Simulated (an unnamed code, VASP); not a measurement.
# Au: VASP beside the unnamed code

```
Au
1.0
     2.88932    0.00000    0.00000
    -1.44466    2.50223    0.00000
     0.00000    0.00000   33.36882
Au
5
Direct
  0.00000 0.00000 0.20978
  0.66667 0.33333 0.28223
  0.33333 0.66667 0.35340
  0.00000 0.00000 0.42458
  0.66667 0.33333 0.49680
```

Alike in both runs: task single point; functional r2SCAN; dispersion rVV10; k mesh 15 × 15 × 1; occupations methfessel-paxton of order 1, width 0.1 eV; no spin polarisation.

```csv
,VASP,unnamed code
version,VASP 6.6.1,unnamed code
potentials or method,"VASP PAW PBE potentials, release 64 (Au)","scalar-relativistic, plane waves, PAW"
plane-wave cutoff (eV),440,500
valence electrons in the cell,55,95
```

```csv
,VASP,unnamed code,unnamed code less VASP
gap on the k mesh at the Fermi level (eV),none,none,-
rms of the force components (eV/Å),0.018,0.008,-0.0100
```

VASP's potentials were made for PBE, not for r2SCAN. Atom by atom the forces differ by 0.019 eV/Å (rms over components). A gap of «none» marks a metal or a gap that the smearing closes. VASP's potentials hold 55 valence electrons a cell and the unnamed code's 95, so a difference there can come from the potentials and not from the codes. The unnamed code's warnings: xc potential rough in thin density.

Neither program's run includes spin-orbit coupling.

How long it took:

- unnamed code: 57 s of wall time on 4 threads of an Intel Xeon Platinum 8488C (Sapphire Rapids), started by `dft run input.yaml --threads 4 --pin off --max-ram 10240MiB --backend cpu --events-out ev --progress --plain --runs-dir out`.

Each time is that of a single run on a host shared with other jobs, which can slow it. A time includes anything else that the run computed. The unnamed code was a development build. These times show the scale of the cost.
